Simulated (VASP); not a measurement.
Here is a VASP 6.6.1 calculation.

File INCAR:

```
ALGO = Normal
EDIFF = 1E-6
ENCUT = 520
GGA = PE
ISIF = 2
ISMEAR = 0
LASPH = True
LCHARG = False
LREAL = False
LWAVE = False
NBANDS = 42
NELM = 80
PREC = Accurate
SIGMA = 0.1
```

Contents of KPOINTS:

```
k-points
0
Gamma
  2 2 2
```

Contents of POSCAR:

```
BaNbI6
1.0
    0.0000000000      6.5000000000      6.5000000000
    6.5000000000      0.0000000000      6.5000000000
    6.5000000000      6.5000000000      0.0000000000
Ba Nb I
1 1 6
Direct
    0.0000000000      0.0000000000      0.0000000000
    0.5000000000      0.5000000000      0.5000000000
    0.7434734600      0.2565265400      0.2565265400
    0.2565265400      0.7434734600      0.2565265400
    0.2565265400      0.2565265400      0.7434734600
    0.2565265400      0.7434734600      0.7434734600
    0.7434734600      0.2565265400      0.7434734600
    0.7434734600      0.7434734600      0.2565265400
```

Potentials or basis: VASP PAW PBE potentials, release 64 (Ba_sv, Nb_sv, I).

Launch:

```bash
$ cat potpaw_PBE.64/Ba_sv/POTCAR potpaw_PBE.64/Nb_sv/POTCAR potpaw_PBE.64/I/POTCAR > POTCAR
$ mpirun -np 1 vasp_std > vasp.out
```

(1) What does it give for the pressure?

(2) Estimate the band gap on the k mesh.

(3) What does it give for the largest force?

Answers

(1) -2.4 GPa.

(2) zero (an odd number of electrons rules out a gap without spin polarisation).

(3) 1.796 eV/Å.

Caveat: the k points lie up to 0.42 Å⁻¹ apart, too coarse for converged energies and pressures of a metal; spin-orbit coupling is left out, which moves the levels of the heavy elements; an odd number of electrons without spin polarisation forces a metal; a magnetic or distorted state may lie lower.

Time and hardware: the PBE single point behind this (8 atoms in its input) needed 4.1 min of wall time on one MPI rank of virtual AMD Turin. The host was shared with other jobs.
